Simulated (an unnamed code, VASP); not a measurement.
## Two plane-wave programs on Rb2O3

```
Rb O
1.0
    -4.64420    4.64420    4.64420
     4.64420   -4.64420    4.64420
     4.64420    4.64420   -4.64420
Rb O
8 12
Cartesian
  4.1448 4.1448 4.1448
  1.8227 -1.8227 2.8215
  0.4994 5.1436 -0.4994
  2.8215 1.8227 -1.8227
  -0.4994 0.4994 5.1436
  1.8227 1.8227 1.8227
  5.1436 -0.4994 0.4994
  -1.8227 2.8215 1.8227
  4.1417 4.6442 -2.3221
  -2.3221 2.8246 4.6442
  0.5025 4.6442 2.3221
  2.3221 1.8196 4.6442
  -2.3221 4.1417 4.6442
  4.6442 -2.3221 2.8246
  2.3221 0.5025 4.6442
  4.6442 2.3221 1.8196
  1.8196 4.6442 2.3221
  4.6442 -2.3221 4.1417
  2.8246 4.6442 -2.3221
  4.6442 2.3221 0.5025
```

Alike in both runs: task relaxation of cell and atoms; functional LDA; k mesh 4 × 4 × 4; occupations gaussian, width 0.1 eV; no spin polarisation.

|  | VASP | unnamed code |
| --- | --- | --- |
| version | VASP 6.6.1 | unnamed code |
| potentials or method | VASP PAW LDA potentials, release 64 (Rb_sv, O) | scalar-relativistic, plane waves, PAW |
| plane-wave cutoff (eV) | 600 | 420 |
| valence electrons in the cell | 144 | 144 |

```csv
,VASP,unnamed code,unnamed code less VASP
"gap on the k mesh at the Fermi level, each at its own relaxed structure (eV)",none,none,-
relaxed volume (Å³/atom),17.56,17.69,+0.135
relaxed length of the cell vector where the two differ most in proportion (Å),7.698,7.718,+0.0197
```

LDA's correlation is that of Perdew and Zunger in VASP and of Perdew and Wang (1992) in the unnamed code. A gap of «none» marks a metal or a gap that the smearing closes.

How long it took:

|  | VASP | unnamed code |
| --- | --- | --- |
| wall time | not given | 26 s |
| run on | 1 core | 8 threads |
| processor | Intel Xeon 8259CL | Intel Xeon Platinum 8488C (Sapphire Rapids) |
| launch command | `mpirun -np 1 vasp_std > vasp.out` | `dft run input.yaml --threads 8 --pin off --max-ram 22528MiB --backend cpu --events-out ev --progress --plain --runs-dir out` |

Each run was timed once on a host shared with other jobs, which can slow it. The unnamed code's time covers its whole relaxation, of 5 steps. The unnamed code was a development build. These times show the scale of the cost.
